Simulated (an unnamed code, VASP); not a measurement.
**CdTe3 in VASP and in the unnamed code**

```
CELL_PARAMETERS angstrom
-3.26592 3.26592 2.92534
3.26592 -3.26592 2.92534
3.26592 3.26592 -2.92534
ATOMIC_POSITIONS crystal
Cd 0.00000 0.00000 0.00000
Te 0.50000 0.00000 0.50000
Te 0.00000 0.50000 0.50000
Te 0.50000 0.50000 0.00000
```

Alike in both runs: task relaxation of cell and atoms; functional PBE; k mesh 5 × 5 × 5; occupations gaussian, width 0.2 eV; no spin polarisation.

```csv
,VASP,unnamed code
version,VASP 6.6.1,unnamed code
potentials or method,"VASP PAW PBE potentials, release 64 (Cd, Te)","scalar-relativistic, plane waves, PAW"
plane-wave cutoff (eV),600,420
valence electrons in the cell,30,68
```

```tsv
	VASP	unnamed code	unnamed code less VASP
gap on the k mesh at the Fermi level, each at its own relaxed structure (eV)	none	none	-
relaxed volume (Å³/atom)	30.78	30.68	-0.099
relaxed length of the cell vector where the two differ most in proportion (Å)	5.428	5.422	-0.0058
```

A gap of «none» marks a metal or a gap that the smearing closes. VASP's potentials hold 30 valence electrons a cell and the unnamed code's 68, so a difference there can come from the potentials and not from the codes.

Neither program's run includes spin-orbit coupling.

Cost of the runs:

|  | VASP | unnamed code |
| --- | --- | --- |
| wall time | not given | 13 s |
| run on | 1 core | 1 thread |
| processor | Intel Xeon 6975P-C (Granite Rapids) | Intel Xeon 6975P-C (Granite Rapids) |
| launch command | `mpirun -np 1 vasp_std > vasp.out` | `dft run input.yaml --threads 1 --pin off --max-ram 2560MiB --backend cpu --events-out ev --progress --plain --runs-dir out` |

Each time is that of a single run on a shared host, so it is rough. The unnamed code's time covers its whole relaxation, of 5 steps. The unnamed code was a development build.
